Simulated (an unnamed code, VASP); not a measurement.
One calculation of Zn, two programs

INCAR

```
ALGO = Normal
EDIFF = 1E-8
ENCUT = 520
GGA = PE
ISIF = 2
ISMEAR = -1
LASPH = True
LCHARG = False
LEFG = True
LREAL = False
LWAVE = False
NBANDS = 19
NELM = 60
PREC = Accurate
SIGMA = 0.03
```

KPOINTS

```
k-points
0
Gamma
  18 18 8
```

File POSCAR:

```
Zn
1.0
    2.6287828538      0.0000000000      0.0000000000
   -1.3143914269      2.2765927324      0.0000000000
    0.0000000000      0.0000000000      4.8798445072
Zn
2
Direct
    0.3333333333      0.6666666667      0.2500000000
    0.6666666667      0.3333333333      0.7500000000
```

Input for the unnamed code:

```yaml
crystal:
  lattice:
    - [2.6287828538, 0.0, 0.0]
    - [-1.3143914269, 2.2765927324, 0.0]
    - [0.0, 0.0, 4.8798445072]
  atoms:
    - { symbol: Zn, position: [0.3333333333, 0.6666666667, 0.25] }
    - { symbol: Zn, position: [0.6666666667, 0.3333333333, 0.75] }
kpoints:
  mp_grid: { grid: [18, 18, 8] }
scf:
  occupations: { method: fermi_dirac, width: 0.03 }
hamiltonian:
  xc: pbe
  pseudopotentials: { kind: all_electron, datasets: crystal }
output:
  forces: true
  stress: true
  eigenvalues: true
  efg: { contact_densities: true }
```

Change from the starting cell: volume scaled by 0.96, crystal datasets.

Alike in both runs: task electric field gradients; functional PBE; k mesh 18 × 18 × 8; occupations fermi-dirac, width 0.03 eV; no spin polarisation.

|  | VASP | unnamed code |
| --- | --- | --- |
| version | VASP 6.6.1 | unnamed code |
| potentials or method | VASP PAW PBE potentials, release 64 (Zn), cutoff 520 eV | all-electron PAW with datasets made for the crystal, scalar-relativistic |

VASP gave:

| Item | Value |
| --- | --- |
| pressure (GPa) | 3.3 |
| traceless stress, the component that is largest in VASP (GPa) | -0.01 |
| size of Vzz on the site where it differs most (V/Å²) | 37.9 |

**Question.** Estimate the unnamed code's values.

**Answer.** Pressure (GPa): 2.9; traceless stress, the component that is largest in VASP (GPa): 0.13; size of Vzz on the site where it differs most (V/Å²): 37.5.

The unnamed code ran all-electron here, and VASP with PAW potentials.

How long it took:

- unnamed code: 20 s of wall time on 1 thread of an Arm Neoverse V1, started by `dft run input.yaml --threads 1 --pin off --max-ram 3072MiB --backend cpu --events-out ev --progress --plain --runs-dir out`.

Each run was timed once on a host shared with other jobs, which can slow it. A run may also have computed things that aren't shown. The unnamed code was a development build.
